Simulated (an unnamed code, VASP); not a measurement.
# Sc: VASP beside the unnamed code

```
Sc
1.0
     3.31109    0.00000    0.00000
    -1.65554    2.86749    0.00000
     0.00000    0.00000   10.55462
Sc
4
Direct
  0.00000 0.00000 0.00000
  0.00000 0.00000 0.50000
  0.33333 0.66667 0.25000
  0.66667 0.33333 0.75000
```

Alike in both runs: task single point; functional BLYP; k mesh 12 × 12 × 4; occupations fermi-dirac, width 0.1 eV; no spin polarisation.

|  | VASP | unnamed code |
| --- | --- | --- |
| version | VASP 6.6.1 | unnamed code |
| potentials or method | VASP PAW PBE potentials, release 64 (Sc_sv) | plane waves (420 eV) with PAW, scalar-relativistic |
| plane-wave cutoff (eV) | 520 | 420 |
| valence electrons in the cell | 44 | 44 |

|  | VASP | unnamed code | unnamed code less VASP |
| --- | --- | --- | --- |
| pressure (GPa) | 0.0 | 0.0 | -0.01 |

VASP's potentials were made for PBE, not for BLYP.

Cost of the runs:

- unnamed code: 5.7 s of wall time on 2 threads of an Arm Neoverse V1.

Each time is that of a single run on a host shared with other jobs, which can slow it. A time includes anything else that the run computed. The unnamed code was a development build.
